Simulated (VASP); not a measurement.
# Ir4C in VASP: relaxation of the atoms with r2SCAN

Aim: the relaxation of the atoms of Ir4C with r2SCAN.

Program: VASP 6.6.1. These are calculated values, not measurements. Logs are shortened: lines on timing, memory, paths and dates and some standing lists are left out, and cuts for length are marked.

## (1) The cell of the first run

The cell holds a slab with vacuum, 5 atoms: a = 2.718 Å, b = 2.718 Å, c = 24.766 Å, α = 90.00°, β = 90.00°, γ = 90.00°.

## (2) Relaxation of the atoms, r2SCAN

POSCAR reads:

```
Ir4C
1.0
    2.7182807111      0.0000000000      0.0000000000
    0.0000000000      2.7182807111      0.0000000000
    0.0000000000      0.0000000000     24.7663441720
Ir C
4 1
Selective dynamics
Direct
    0.5000000000      0.5000000000      0.3432076991  F F F
    0.0000000000      0.0000000000      0.4208176488  F F F
    0.5000000000      0.5000000000      0.4989389497  T T T
    0.0000000000      0.0000000000      0.5725799416  T T T
    0.0000000000      0.5000000000      0.6412214814  T T T
```

INCAR.step1 reads:

```
SYSTEM = Ir4C
  PREC = Accurate
  ENCUT = 520
  ISMEAR = 0
  SIGMA = 0.1
  LREAL = .FALSE.
  LASPH = .TRUE.
  NELM = 60
  LDIPOL = .TRUE.
  IDIPOL = 3
  DIPOL = 0.5 0.5 0.495
  GGA = PE
  ALGO = Normal
  EDIFF = 1E-4
  LWAVE = .TRUE.
  LCHARG = .FALSE.
  KPAR = 2
```

INCAR.step2 reads:

```
SYSTEM = Ir4C
  PREC = Accurate
  ENCUT = 520
  EDIFF = 1E-6
  ISMEAR = 0
  SIGMA = 0.1
  LREAL = .FALSE.
  LASPH = .TRUE.
  NELM = 60
  ALGO = Normal
  ISIF = 2
  LWAVE = .FALSE.
  LCHARG = .FALSE.
  LDIPOL = .TRUE.
  IDIPOL = 3
  DIPOL = 0.5 0.5 0.495
  METAGGA = R2SCAN
  LMIXTAU = .TRUE.
  IBRION = 2
  NSW = 90
  EDIFFG = -0.03
  ISTART = 1
  KPAR = 2
```

KPOINTS reads:

```
Automatic mesh
0
G
  11 11 1
  0 0 0
```

Potentials or basis: VASP PAW PBE potentials, release 64 (Ir, C).

Started as:

```bash
$ cat potpaw_PBE.64/Ir/POTCAR potpaw_PBE.64/C/POTCAR > POTCAR
$ cp INCAR.step1 INCAR
$ mpirun -np 2 vasp_std > vasp.out
$ cp INCAR.step2 INCAR
$ mpirun -np 2 vasp_std > vasp.out
```

OUTCAR:

```text
SYSTEM = Ir4C
   PREC = Accurate
   ENCUT = 520
   EDIFF = 1E-6
   ISMEAR = 0
   LREAL = .FALSE.
   LASPH = .TRUE.
   NELM = 60
   ISIF = 2
   METAGGA = R2SCAN
   IBRION = 2
   NSW = 90
   EDIFFG = -0.03
   ISTART = 1

 ion  position               nearest neighbor table
   1  0.500  0.500  0.343-   2 2.72   2 2.72   2 2.72   2 2.72
   2  0.000  0.000  0.421-   1 2.72   1 2.72   1 2.72   1 2.72   3 2.73   3 2.73   3 2.73   3 2.73

   3  0.500  0.500  0.499-   4 2.65   4 2.65   4 2.65   4 2.65   2 2.73   2 2.73   2 2.73   2 2.73

   4  0.000  0.000  0.573-   5 2.18   5 2.18   3 2.65   3 2.65   3 2.65   3 2.65
   5  0.000  0.500  0.641-   4 2.18   4 2.18

  LATTYP: Found a simple tetragonal cell.
 ALAT       =     2.7182807111
 C/A-ratio  =     9.1110325990

  Lattice vectors:

 A1 = (   2.7182807111,   0.0000000000,   0.0000000000)
 A2 = (   0.0000000000,   2.7182807111,   0.0000000000)
 A3 = (   0.0000000000,   0.0000000000,  24.7663441720)

Analysis of symmetry for initial positions (statically):
=====================================================================
 Subroutine PRICEL returns:
 Original cell was already a primitive cell.

 Routine SETGRP: Setting up the symmetry group for a
 simple tetragonal supercell.

 Subroutine GETGRP returns: Found  4 space group operations
 (whereof  4 operations were pure point group operations)
 out of a pool of 16 trial point group operations.

The static configuration has the point symmetry C_2v.

Analysis of symmetry for dynamics (positions and initial velocities):
=====================================================================
 Subroutine PRICEL returns:
 Original cell was already a primitive cell.

 Routine SETGRP: Setting up the symmetry group for a
 simple tetragonal supercell.

 Subroutine GETGRP returns: Found  4 space group operations
 (whereof  4 operations were pure point group operations)
 out of a pool of 16 trial point group operations.

The dynamic configuration has the point symmetry C_2v.

Analysis of constrained symmetry for selective dynamics:
=====================================================================
 Subroutine PRICEL returns:
 Original cell was already a primitive cell.

 Routine SETGRP: Setting up the symmetry group for a
 simple tetragonal supercell.

 Subroutine GETGRP returns: Found  4 space group operations
 (whereof  4 operations were pure point group operations)
 out of a pool of 16 trial point group operations.

The constrained configuration has the point symmetry C_2v.

 Subroutine INISYM returns: Found  4 space group operations
 (whereof  4 operations are pure point group operations),
 and found     1 'primitive' translations

----------------------------------------------------------------------------------------

                                     Primitive cell

  volume of cell :     182.9998

  direct lattice vectors                    reciprocal lattice vectors
     2.718280711  0.000000000  0.000000000     0.367879592  0.000000000  0.000000000
     0.000000000  2.718280711  0.000000000     0.000000000  0.367879592  0.000000000
     0.000000000  0.000000000 24.766344172     0.000000000  0.000000000  0.040377376

  length of vectors
     2.718280711  2.718280711 24.766344172     0.367879592  0.367879592  0.040377376

  position of ions in fractional coordinates (direct lattice)
     0.500000000  0.500000000  0.343207699
     0.000000000  0.000000000  0.420817649
     0.500000000  0.500000000  0.498938950
     0.000000000  0.000000000  0.572579942
     0.000000000  0.500000000  0.641221481

  ion indices of the primitive-cell ions
   primitive index   ion index
                 1           1
                 2           2
                 3           3
                 4           4
                 5           5

----------------------------------------------------------------------------------------

 KPOINTS: Automatic mesh

Automatic generation of k-mesh.
 Grid dimensions read from file:
 generate k-points for:   11   11    1

 Generating k-lattice:

  Cartesian coordinates                     Fractional coordinates (reciprocal lattice)
     0.033443599  0.000000000  0.000000000     0.090909091  0.000000000  0.000000000
     0.000000000  0.033443599  0.000000000     0.000000000  0.090909091  0.000000000
     0.000000000  0.000000000  0.040377376     0.000000000  0.000000000  1.000000000

  Length of vectors
     0.033443599  0.033443599  0.040377376

  Shift w.r.t. Gamma in fractional coordinates (k-lattice)
     0.000000000  0.000000000  0.000000000

 Subroutine IBZKPT returns following result:
 ===========================================

 Found     36 irreducible k-points:

 Following reciprocal coordinates:
            Coordinates               Weight
  0.000000  0.000000  0.000000      1.000000
  0.090909  0.000000  0.000000      2.000000
  0.000000  0.090909  0.000000      2.000000
  0.181818  0.000000  0.000000      2.000000
  0.000000  0.181818  0.000000      2.000000
  0.272727  0.000000  0.000000      2.000000
[... 16 lines left out ...]
 -0.181818  0.272727  0.000000      4.000000
  0.363636  0.181818  0.000000      4.000000
 [... further k-points ...]
   k-points           NKPTS =     36   k-points in BZ     NKDIM =     36   number of bands    NBANDS=     24
   number of dos      NEDOS =    301   number of ions     NIONS =      5
   total plane-waves  NPLWV =  76800
   dimension x,y,z NGX =    20 NGY =   20 NGZ =  192
   dimension x,y,z NGXF=    40 NGYF=   40 NGZF=  384
   ions per type =               4   1
   NGX,Y,Z   is equivalent  to a cutoff of  12.23, 12.23, 12.89 a.u.
   NGXF,Y,Z  is equivalent  to a cutoff of  24.46, 24.46, 25.78 a.u.
 SYSTEM =  Ir4C
   PREC   = accura    normal or accurate (medium, high low for compatibility)
   ISTART =      1    job   : 0-new  1-cont  2-samecut
   ICHARG =      0    charge: 1-file 2-atom 10-const
   ISPIN  =      1    spin polarized calculation?
   LNONCOLLINEAR =      F non collinear calculations
   LSORBIT =      F    spin-orbit coupling
   LASPH  =      T    aspherical Exc in radial PAW
   ENCUT  =  520.0 eV  38.22 Ry    6.18 a.u.   5.05  5.05 46.05*2*pi/ulx,y,z
   NELM   =     60;   NELMIN=  2; NELMDL=  0     # of ELM steps
   EDIFF  = 0.1E-05   stopping-criterion for ELM
   LREAL  =      F    real-space projection
   EDIFFG = -.3E-01   stopping-criterion for IOM
   NSW    =     90    number of steps for IOM
   IBRION =      2    ionic relax: 0-MD 1-quasi-New 2-CG
   NFREE  =      1    steps in history (QN), initial steepest desc. (CG)
   ISIF   =      2    stress and relaxation
   ISYM   =      2    0-nonsym 1-usesym 2-fastsym
   POTIM  = 0.5000    time-step for ionic-motion
   TEBEG  =    0.0;   TEEND  =   0.0 temperature during run
   PSTRESS=    0.0 pullay stress
   NELECT =      40.0000    total number of electrons
   NUPDOWN=      -1.0000    fix difference up-down
   EMIN   =  10.00;   EMAX   =-10.00  energy-range for DOS
   EFERMI =   0.00;   METHOD = LEGACY
   ISMEAR =     0;   SIGMA  =   0.10  broadening in eV -4-tet -1-fermi 0-gaus
   EFERMI_NEDOS =   21; number of points for ismear=-14 and -15
   IALGO  =     38    algorithm
   IMIX   =      4    mixing-type and parameters
     AMIX     =   0.40;   BMIX     =  1.00
     AMIX_MAG =   1.60;   BMIX_MAG =  1.00
  volume/ion in A,a.u.               =      36.60       246.99
  Fermi-wavevector in a.u.,A,eV,Ry     =   0.986154  1.863560 13.231657  0.972499
  Thomas-Fermi vector in A             =   2.117514
   LORBIT       =      0    0 simple, 1 ext, 2 COOP (PROOUT), +10 PAW based schemes
   METAGGA = R2SCAN    functional components
   LHFCALC =     F    Hartree Fock is set to
   AEXX    =    0.0000 exact exchange contribution
   IVDW    =     0    specifies the selected vdW correction
   LEPSILON=     F    determine dielectric tensor
   LRPA    =     F    only Hartree local field effects (RPA)
 conjugate gradient relaxation of ions
 non-spin polarized calculation
 Gauss-broadening in eV      SIGMA  =   0.10
  energy-cutoff  :      520.00
  volume of cell :      183.00
 maximum number of plane-waves:      4964
   NGX = 11   NGY = 11   NGZ = 93

 dipolmoment           0.000000      0.000000     -0.029743 electrons x Angstroem

--------------------------------------- Ionic step        1  -------------------------------------------

 number of electron      39.9999994 magnetization

 Free energy of the ion-electron system (eV)
  ---------------------------------------------------
  ext. energy  EPLUGINS =         0.00000000
  ---------------------------------------------------
  free energy    TOTEN  =      -213.37392598 eV

  energy without entropy =     -213.34969585  energy(sigma->0) =     -213.36181091

------------------------ aborting loop because EDIFF is reached ----------------------------------------

  FORCE on cell =-STRESS in cart. coord.  units (eV):
  Direction    XX          YY          ZZ          XY          YZ          ZX
  --------------------------------------------------------------------------------------
  -------------------------------------------------------------------------------------
  Total       -1.1246785     -3.5445058     -3.7342404      0.0000000      0.0000000      0.0000000
  in kB       -9.8466496    -31.0324285    -32.6935702      0.0000000      0.0000000      0.0000000
  external PRESSURE =     -24.5242161 kB  Pullay stress =       0.0000000 kB
[... 98 lines left out ...]
  FREE ENERGIE OF THE ION-ELECTRON SYSTEM (eV)
  ---------------------------------------------------
  free  energy   TOTEN  =      -214.3896431529 eV

  energy  without entropy=     -214.3680776924  energy(sigma->0) =     -214.37886042

[... ionic steps 4 to 13 ...]

--------------------------------------- Ionic step       14  -------------------------------------------

 number of electron      39.9999994 magnetization

------------------------ aborting loop because EDIFF is reached ----------------------------------------

  FORCE on cell =-STRESS in cart. coord.  units (eV):
  Direction    XX          YY          ZZ          XY          YZ          ZX
  --------------------------------------------------------------------------------------
  -------------------------------------------------------------------------------------
  Total       -0.6535331      3.4242658     -1.7982057      0.0000000      0.0000000      0.0000000
  in kB       -5.7217342     29.9797181    -15.7434329      0.0000000      0.0000000      0.0000000
  external PRESSURE =       2.8381837 kB  Pullay stress =       0.0000000 kB
[... 63 lines left out ...]
  energy  without entropy=     -214.3858990326  energy(sigma->0) =     -214.39659655

--------------------------------------- Ionic step       16  -------------------------------------------

 number of electron      39.9999994 magnetization

 dipolmoment           0.000000      0.000000      0.029025 electrons x Angstroem

 Free energy of the ion-electron system (eV)
  ---------------------------------------------------
  ext. energy  EPLUGINS =         0.00000000
  ---------------------------------------------------
  free energy    TOTEN  =      -214.40741173 eV

  energy without entropy =     -214.38604441  energy(sigma->0) =     -214.39672807

 E-fermi :  -0.4880     XC(G=0):  -5.9530

 val. band max:       -0.5066833616   @ k =  -0.0909   0.1818   0.0000
 cond. band min:      -0.4853971301   @ k =   0.3636   0.2727   0.0000
 fundamental gap:      0.0212862315
 Fermi energy:        -0.4880149260

 k-point     1 :       0.0000    0.0000    0.0000
  band No.  band energies     occupation
      1     -14.2238      2.00000
      2     -10.8506      2.00000
      3      -8.6458      2.00000
      4      -7.8876      2.00000
      5      -7.6925      2.00000
      6      -7.4940      2.00000
[... 637 lines left out ...]
     23       0.6352      0.00000
     24       1.3681      0.00000

 [... further k-points ...]

------------------------ aborting loop because EDIFF is reached ----------------------------------------

 vacuum level on the upper side and lower side of the slab       (xc-potential included)         0.388        -0.302

  FORCE on cell =-STRESS in cart. coord.  units (eV):
  Direction    XX          YY          ZZ          XY          YZ          ZX
  --------------------------------------------------------------------------------------
  -------------------------------------------------------------------------------------
  Total       -0.5986953      3.4357279     -1.7008703      0.0000000      0.0000000      0.0000000
  in kB       -5.2416250     30.0800698    -14.8912540      0.0000000      0.0000000      0.0000000
  external PRESSURE =       3.3157303 kB  Pullay stress =       0.0000000 kB

 VOLUME and BASIS-vectors are now :
 -----------------------------------------------------------------------------
  energy-cutoff  :      520.00
  volume of cell :      183.00
      direct lattice vectors                 reciprocal lattice vectors
     2.718280711  0.000000000  0.000000000     0.367879592  0.000000000  0.000000000
     0.000000000  2.718280711  0.000000000     0.000000000  0.367879592  0.000000000
     0.000000000  0.000000000 24.766344172     0.000000000  0.000000000  0.040377376
[... 11 lines left out ...]
  FREE ENERGIE OF THE ION-ELECTRON SYSTEM (eV)
  ---------------------------------------------------
  free  energy   TOTEN  =      -214.4074117281 eV

  energy  without entropy=     -214.3860444107  energy(sigma->0) =     -214.39672807

 reached required accuracy - stopping structural energy minimisation

 vacuum level on the upper side and lower side of the slab         5.877         5.180
```

Run time: 45 min. Hardware: 2 MPI ranks of Intel Xeon 6975P-C (Granite Rapids), shared host; peak memory 0.39 GiB.

What came out:

| Property | Result |
| --- | --- |
| Free energy | -214.4074 eV |
| Energy gained by relaxing | 206.7 meV/atom |
| Ionic steps | 16 |
| Band gap on the k mesh | zero (bands 20 and 21 overlap by 1.85 eV) |

Step by step:
```
step  energy change (eV)  largest force on free atoms (eV/Å)  pressure (GPa)
   1              0.0000                              4.8044           -2.45
   2             -1.0089                              0.8372           -0.38
   3             -1.0157                              0.7050            0.38
   4             -1.0182                              0.6312            0.09
   5             -1.0177                              0.6674            0.23
   6             -1.0278                              0.4806            0.44
   7             -1.0279                              0.4533            0.42
   8             -1.0311                              0.2237           -0.08
   9             -1.0328                              0.0539            0.10
  10             -1.0329                              0.0387            0.13
  11             -1.0332                              0.0473            0.23
  12             -1.0330                              0.1063            0.42
  13             -1.0333                              0.0645            0.27
  14             -1.0334                              0.0552            0.28
  15             -1.0334                              0.0344            0.31
  16             -1.0335                              0.0161            0.33
```

Final structure:
```yaml
crystal:
  lattice:
    - [2.71828, 0.00000, 0.00000]
    - [0.00000, 2.71828, 0.00000]
    - [0.00000, 0.00000, 24.76634]
  atoms:
    - { symbol: Ir, position: [0.50000, 0.50000, 0.34321] }
    - { symbol: Ir, position: [0.00000, 0.00000, 0.42082] }
    - { symbol: Ir, position: [0.50000, 0.50000, 0.49663] }
    - { symbol: Ir, position: [0.00000, 0.00000, 0.58189] }
    - { symbol: C, position: [0.00000, 0.50000, 0.63359] }
```

Caveat: the PAW data sets were made with another functional, which shifts forces and pressure a little; spin-orbit coupling is left out, which moves the levels of the heavy elements.

The gap in the log of VASP goes by the Fermi energy; the results here count the filled bands.